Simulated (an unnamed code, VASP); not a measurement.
## Two plane-wave programs on Mo

Contents of POSCAR:

```
Mo
1.0
   -1.5838089719      1.5838089719      1.5838089719
    1.5838089719     -1.5838089719      1.5838089719
    1.5838089719      1.5838089719     -1.5838089719
Mo
1
Direct
    0.0000000000      0.0000000000      0.0000000000
```

INCAR.step1

```
PREC = Accurate ; ENCUT = 520
EDIFF = 1E-5 ; ISMEAR = -1
SIGMA = 0.05 ; LREAL = False
LASPH = True ; NELM = 80
ALGO = Normal ; ISIF = 2
LWAVE = True ; LCHARG = False
NBANDS = 13 ; GGA = PE
```

File INCAR.step2:

```
PREC = Accurate ; ENCUT = 520
EDIFF = 1E-6 ; ISMEAR = -1
SIGMA = 0.05 ; LREAL = False
LASPH = True ; NELM = 80
ALGO = Normal ; ISIF = 2
LWAVE = False ; LCHARG = False
GGA = B3 ; LHFCALC = True
AEXX = 0.2 ; AGGAX = 0.72
AGGAC = 0.81 ; ALDAC = 0.19
PRECFOCK = Normal ; NBANDS = 13
ISTART = 1
```

KPOINTS

```
regular mesh
0
Gamma
  6 6 6
```

input.yaml

```yaml
crystal:
  lattice:
    - [-1.5838089719, 1.5838089719, 1.5838089719]
    - [1.5838089719, -1.5838089719, 1.5838089719]
    - [1.5838089719, 1.5838089719, -1.5838089719]
  atoms:
    - { symbol: Mo, position: [0.0, 0.0, 0.0] }
hamiltonian:
  xc: b3lyp
  pseudopotentials: { kind: paw }
kpoints:
  mp_grid: { grid: [6, 6, 6] }
scf:
  occupations: { method: fermi_dirac, width: 0.05 }
output:
  forces: true
  stress: true
  eigenvalues: true
  write_density: true
  write_potential: true
  elf: true
  volumetric_format: npy
```

Alike in both runs: task single point; functional B3LYP; k mesh 6 × 6 × 6; occupations fermi-dirac, width 0.05 eV; no spin polarisation.

|  | VASP | unnamed code |
| --- | --- | --- |
| version | VASP 6.6.1 | unnamed code |
| potentials or method | VASP PAW PBE potentials, release 64 (Mo_sv) | unnamed-code PAW |
| plane-wave cutoff (eV) | 520 | 420 |
| valence electrons in the cell | 14 | 14 |

|  | VASP | unnamed code | unnamed code less VASP |
| --- | --- | --- | --- |
| gap on the k mesh at the Fermi level (eV) | none | none | - |
| pressure (GPa) | 1.1 | 0.1 | -1.01 |

VASP's potentials were made for PBE, not for B3LYP. A gap of «none» marks a metal or a gap that the smearing closes.

The k mesh is coarse, so the values compare programs but aren't converged.

Cost of the runs:

|  | VASP | unnamed code |
| --- | --- | --- |
| wall time | not given | 9.1 s |
| run on | 1 core | 2 threads |
| processor | Intel Xeon Platinum 8259CL (Skylake/Cascade Lake) | Intel Xeon at 2.7 GHz |
| launch command | `mpirun -np 1 vasp_std > vasp.out` | `dft run input.yaml --threads 2 --pin off --max-ram 5632MiB --backend cpu --events-out ev --progress --plain --runs-dir out` |

Each run was timed once on a shared host, so it is rough. A run may also have computed things that aren't shown. The unnamed code was a development build. These times show the scale of the cost.
